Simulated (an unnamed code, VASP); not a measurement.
Zn in VASP and in the unnamed code

```
Zn
1.0
     2.53623    0.00000    0.00000
    -1.26811    2.19644    0.00000
     0.00000    0.00000    4.67218
Zn
2
Direct
  0.33333 0.66667 0.25000
  0.66667 0.33333 0.75000
```

Alike in both runs: task single point; functional LDA; k mesh 23 × 23 × 11; occupations fermi-dirac, width 0.1 eV; no spin polarisation.

```csv
,VASP,unnamed code
version,VASP 6.6.1,unnamed code
potentials or method,"VASP PAW LDA potentials, release 64 (Zn), cutoff 520 eV","plane waves (420 eV) with PAW, scalar-relativistic"
valence electrons in the cell,24,24
```

The unnamed code gave:

| Property | Result |
| --- | --- |
| pressure (GPa) | 4.8 |
| traceless stress, the component that is largest in VASP (GPa) | -1.34 |

Q: Estimate VASP's values.

A: Pressure (GPa): 5.7; traceless stress, the component that is largest in VASP (GPa): -1.58.

LDA's correlation is that of Perdew and Zunger in VASP and of Perdew and Wang (1992) in the unnamed code.
